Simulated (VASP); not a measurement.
Input of a VASP 6.6.1 run:

Contents of INCAR:

```
SYSTEM = ZnSe
ALGO = Normal ; EDIFF = 1E-6
ENCUT = 500 ; GGA = PE
GGA_COMPAT = .False. ; ISIF = 2
ISMEAR = 0 ; LASPH = .True.
LCHARG = .True. ; LELF = .True.
LREAL = .False. ; LVHAR = .True.
LWAVE = .False. ; NBANDS = 16
NELM = 120 ; PREC = Accurate
SIGMA = 0.02
```

The input KPOINTS:

```
k-points
0
Gamma
  14 14 14
  0 0 0
```

File POSCAR:

```
ZnSe
1.0
    0.0000000000      2.8338000000      2.8338000000
    2.8338000000      0.0000000000      2.8338000000
    2.8338000000      2.8338000000      0.0000000000
Zn Se
1 1
Direct
    0.0000000000      0.0000000000      0.0000000000
    0.2500000000      0.2500000000      0.2500000000
```

Potentials or basis: VASP PAW PBE potentials, release 64 (Zn, Se).

Command:

```sh
$ cat potpaw_PBE.64/Zn/POTCAR potpaw_PBE.64/Se/POTCAR > POTCAR
$ mpirun -np 1 vasp_std > vasp.out
```

Task: What does it give for the band gap on the k mesh?

Result: 1.29 eV.

Task: Estimate the pressure.

Result: 2.3 GPa.

A k mesh can miss the band edges. A hybrid or GW would open this gap; PBE tends to underestimate it.

Time and hardware: the PBE single point behind this (2 atoms in its input) took 62 s on one MPI rank of Intel Xeon 8481C. The host was shared with other jobs, which can slow a run.
